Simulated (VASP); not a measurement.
Runs of VASP 6.6.1 on Al2Cu. The structure is that of space group I4/mcm (No. 140), or close to it. The cells are those of the table. 

```csv
cell,further INCAR settings,gap on the mesh (eV),pressure (GPa),largest force (eV/Å)
"a = 5.057 Å, angles 102.1, 102.1, 125.4°, 6 atoms",ALGO = Fast; EDIFF = 1e-06; NBANDS = 26,none,(a),0.17
"a = 4.988 Å, angles 104.4, 104.4, 120.1°, 6 atoms",ALGO = Fast; EDIFF = 1e-07; NBANDS = 26,none,(b),0.03
"a = 5.015 Å, angles 103.2, 103.2, 123.0°, 6 atoms",ALGO = Fast; EDIFF = 1e-06; NBANDS = 26,none,-3.2,0.10
"a = 5.030 Å, angles 102.5, 102.5, 124.5°, 6 atoms",ALGO = Fast; EDIFF = 1e-06; NBANDS = 26,none,-2.7,0.16
"a = 5.001 Å, angles 104.6, 104.6, 119.6°, 6 atoms",ALGO = Fast; EDIFF = 1e-06; NBANDS = 26,none,-4.2,0.06
```

Alike in all rows: task single point; level PBE; potentials or basis VASP PAW PBE potentials, release 64 (Al, Cu); no spin polarisation; k mesh 10 × 10 × 10; cutoff (eV) 520; smearing gaussian 0.15 eV.

Problem. Estimate the missing entries.

Solution. (a) -3.5; (b) -3.4.

Caveats: the cell stands under tension (at least some runs); the stress differs along the axes, from -8 to 6 GPa (at least some runs); the stress differs along the axes, from -5 to 1 GPa (at least some runs); the stress differs along the axes, from -6 to 5 GPa (at least some runs).

A gap of «none» marks levels without a gap at the run's occupations.

Timing: 5 timed runs behind this (PBE single point; inputs of 6 atoms) took 9.6 to 14 min of wall time each (median 11 min), on one MPI rank of virtual AMD Turin. Launch command: `mpirun -np 1 vasp_std > vasp.out`. The hosts were shared with other jobs, which can slow a run.
